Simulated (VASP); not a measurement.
Set up this calculation in VASP 6.6.1, as the native input.

```yaml
Task: single point
Functional: r2SCAN
Potentials_or_basis: VASP PAW PBE potentials, release 64 (Cr_pv)
Cutoff: 520 eV
k_mesh: 17 × 17 × 17
Occupations: fermi-dirac, width 0.1 eV
Spin: no spin polarisation
Dipole_correction: no
Further_INCAR_settings: ALGO = Normal; EDIFF = 1e-06; NBANDS = 12
```

Crystal: Cr.

```
CELL_PARAMETERS angstrom
0.00000 1.86846 1.86846
1.86846 0.00000 1.86846
1.86846 1.86846 0.00000
ATOMIC_POSITIONS crystal
Cr 0.00000 0.00000 0.00000
```

This cell differs from its parent crystal: volume scaled by 1.12.

The input as run:

POSCAR

```
Cr
1.0
    0.0000000000      1.8684569421      1.8684569421
    1.8684569421      0.0000000000      1.8684569421
    1.8684569421      1.8684569421      0.0000000000
Cr
1
Direct
    0.0000000000      0.0000000000      0.0000000000
```

INCAR.step1

```
  ALGO = Normal
  EDIFF = 1E-4
  ENCUT = 520
  GGA = PE
  ISMEAR = -1
  LASPH = True
  LCHARG = False
  LREAL = False
  LWAVE = True
  NBANDS = 12
  NELM = 80
  PREC = Accurate
  SIGMA = 0.1
```

INCAR.step2

```
  ALGO = Normal
  EDIFF = 1E-6
  ENCUT = 520
  ISIF = 2
  ISMEAR = -1
  ISTART = 1
  LASPH = True
  LCHARG = False
  LMIXTAU = True
  LREAL = False
  LWAVE = False
  METAGGA = R2SCAN
  NBANDS = 12
  NELM = 80
  PREC = Accurate
  SIGMA = 0.1
```

KPOINTS

```
k-points
0
Gamma
  17 17 17
```

Potentials or basis: VASP PAW PBE potentials, release 64 (Cr_pv).

Run with:

```bash
$ cat potpaw_PBE.64/Cr_pv/POTCAR > POTCAR
$ cp INCAR.step1 INCAR
$ mpirun -np 1 vasp_std > vasp.out
$ cp INCAR.step2 INCAR
$ mpirun -np 1 vasp_std > vasp.out
```

It gave:

```json
{
  "Pressure": "-22.5 GPa",
  "Band gap on the k mesh": "zero (band 6 reaches 11.47 eV, above the bottom of band 7 at 8.65 eV)"
}
```

Caveat: the PAW data sets were made with another functional, which shifts forces and pressure a little; the run has no spin polarisation.

Run time: 2.7 min on 1 thread of Intel Xeon 8259CL, on a shared host, peak memory 0.15 GiB.
